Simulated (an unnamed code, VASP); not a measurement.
## One calculation of Al2O3, two programs

```
CELL_PARAMETERS angstrom
1.48150 0.85534 6.00447
-1.48150 0.85534 6.00447
0.00000 -1.71069 6.00447
ATOMIC_POSITIONS crystal
Al 0.80707 0.80707 0.80707
Al 0.30672 0.30672 0.30672
O 0.97179 0.97179 0.97179
O 0.41789 0.41789 0.41789
O 0.19354 0.19354 0.19354
```

Alike in both runs: task single point; functional PBEsol; k mesh 9 × 9 × 9; occupations gaussian, width 0.05 eV; no spin polarisation.

```csv
,VASP,unnamed code
version,VASP 6.6.1,unnamed code
potentials or method,"VASP PAW PBE potentials, release 64 (Al, O), cutoff 600 eV","scalar-relativistic, plane waves, PAW"
valence electrons in the cell,24,24
```

```tsv
	VASP	unnamed code	unnamed code less VASP
gap on the k mesh at the Fermi level (eV)	4.23	4.21	-0.011
least direct gap on the mesh (eV)	4.23	4.21	-0.011
pressure (GPa)	1.3	1.3	-0.02
traceless stress, the component that is largest in VASP (GPa)	-13.61	-13.34	+0.272
rms of the force components (eV/Å)	0.075	0.075	+0.0001
```

VASP's potentials were made for PBE, not for PBEsol, and the unnamed code warns of the same on its side. Atom by atom the forces differ by 0.001 eV/Å (rms over components). With one functional, cell and mesh, what is left measures potentials, basis and numerics.

Cost of the runs:

- unnamed code: 3.6 s of wall time on 1 thread of an Intel Xeon 6975P-C (Granite Rapids), started by `dft run input.yaml --threads 1 --pin off --max-ram 2048MiB --backend cpu --events-out ev --progress --plain --runs-dir out`.

Each run was timed once on a host shared with other jobs, which can slow it. A time includes anything else that the run computed. The unnamed code was a development build.
